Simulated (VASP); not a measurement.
AlN, 4 atoms in the cell. The structure is orthorhombic, space group Cmcm (No. 63). Conventional cell: a = 2.997 Å, b = 8.575 Å, c = 3.310 Å, α = 90.00°, β = 90.00°, γ = 90.00°. Within 2.8 Å of Al (site symmetry m2m) lie 7 N at 2.09 to 2.66 Å and 2 Al at 2.55 Å. Within 3.0 Å of N (site symmetry m2m) lie 7 Al at 2.09 to 2.66 Å and 8 N at 2.88 to 3.00 Å. 

| Property | Result |
| --- | --- |
| Program | VASP 6.6.1 |
| Task | relaxation of cell and atoms |
| Functional | PBEsol |
| Potentials or basis | VASP PAW PBE potentials, release 64 (Al, N_h) |
| Cutoff | 1330 eV |
| k mesh | 8 × 8 × 6 |
| Occupations | fermi-dirac, width 0.03 eV |
| Spin | no spin polarisation |
| Dipole correction | no |
| Further INCAR settings | ALGO = Normal; EDIFF = 1e-07; IBRION = 2; EDIFFG = -0.01; NSW = 100; ISIF = 3 |

Potentials or basis: VASP PAW PBE potentials, release 64 (Al, N_h).

Launch:

```bash
$ cat potpaw_PBE.64/Al/POTCAR potpaw_PBE.64/N_h/POTCAR > POTCAR
$ mpirun -np 1 vasp_std > vasp.out
```

Hardware: 1 thread of Intel(R) Xeon(R) Platinum 8488C (Sapphire Rapids) (shared host).

**Question.** How long does it take, and how much memory?

**Answer.** Wall time 44 min on 1 thread of Intel(R) Xeon(R) Platinum 8488C (Sapphire Rapids), with other jobs on the host, peak memory 0.49 GiB. Counts: scf iterations 219, k points 84, ion steps 28.
